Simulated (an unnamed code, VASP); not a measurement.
**LuSc2N3: VASP beside the unnamed code**

Contents of INCAR:

```
PREC = Accurate
ENCUT = 520
EDIFF = 1E-7
ISMEAR = 0
SIGMA = 0.1
LREAL = F
LASPH = T
NELM = 150
ALGO = Normal
ISIF = 2
LWAVE = F
LCHARG = F
ISPIN = 2
MAGMOM = 0 1 1 0 0 0
LORBIT = 11
LMAXMIX = 4
GGA = PE
NBANDS = 44
```

The input KPOINTS:

```
regular mesh
0
Gamma
  3 3 4
```

Contents of POSCAR:

```
LuSc2N3
1.0
    7.1855448252      0.0000000000      0.0000000000
   -3.5927724126      6.2228643586      0.0000000000
    0.0000000000      0.0000000000      3.8951184312
Lu Sc N
1 2 3
Direct
    0.0000000000      0.0000000000      0.5000000000
    0.3333333333      0.6666666667      0.5000000000
    0.6666666667      0.3333333333      0.5000000000
    0.3333333333      0.6666666667      0.0000000000
    0.6666666667      0.3333333333      0.0000000000
    0.0000000000      0.0000000000      0.0000000000
```

Input for the unnamed code:

```yaml
crystal:
  lattice:
    - [7.1855448252, 0.0, 0.0]
    - [-3.5927724126, 6.2228643586, 0.0]
    - [0.0, 0.0, 3.8951184312]
  atoms:
    - { symbol: Lu, position: [0.0, 0.0, 0.5] }
    - { symbol: Sc, position: [0.3333333333, 0.6666666667, 0.5], spin: 1.0 }
    - { symbol: Sc, position: [0.6666666667, 0.3333333333, 0.5], spin: 1.0 }
    - { symbol: "N", position: [0.3333333333, 0.6666666667, 0.0] }
    - { symbol: "N", position: [0.6666666667, 0.3333333333, 0.0] }
    - { symbol: "N", position: [0.0, 0.0, 0.0] }
basis:
  ecutwfc: 420
kpoints:
  mp_grid: { grid: [3, 3, 4] }
hamiltonian:
  xc: pbe
scf:
  occupations: { method: gaussian, width: 0.1 }
  lower_state_search: "off"
output:
  forces: true
  stress: true
  eigenvalues: true
  populations: true
magnetization:
  spin_polarized: true
```

Alike in both runs: task single point; functional PBE; k mesh 3 × 3 × 4; occupations gaussian, width 0.1 eV; collinear spin.

|  | VASP | unnamed code |
| --- | --- | --- |
| version | VASP 6.6.1 | unnamed code |
| potentials or method | VASP PAW PBE potentials, release 64 (Lu, Sc_sv, N) | scalar-relativistic, plane waves, PAW |
| plane-wave cutoff (eV) | 520 | 420 |
| valence electrons in the cell | 62 | 62 |

The unnamed code gave:

| Quantity | Value |
| --- | --- |
| gap on the k mesh at the Fermi level (eV) | none |
| pressure (GPa) | 0.3 |
| traceless stress, the component that is largest in VASP (GPa) | 0.44 |
| net moment per atom (μB) | 0.05 |
| size of the moment on the site where the two differ most (μB) | 0.12 |

Q: Estimate VASP's values.

A: gap on the k mesh at the Fermi level (eV): none; pressure (GPa): 0.7; traceless stress, the component that is largest in VASP (GPa): 1.25; net moment per atom (μB): 0.05; size of the moment on the site where the two differ most (μB): 0.11.

Site moments also hang on the region over which each program counts them. A gap of «none» marks a metal or a gap that the smearing closes. With one functional, cell and mesh, what is left measures potentials, basis and numerics.

The k mesh is coarse, so the values compare programs but aren't converged. Neither program's run includes spin-orbit coupling.

Cost of the runs:

- unnamed code: 20 s of wall time on 1 thread of an Arm Neoverse V1, started by `dft run input.yaml --threads 1 --pin off --max-ram 2560MiB --backend cpu --events-out ev --progress --plain --runs-dir out`.

Each run was timed once on a shared host, so it is rough. A run may also have computed things that aren't shown. The unnamed code was a development build.
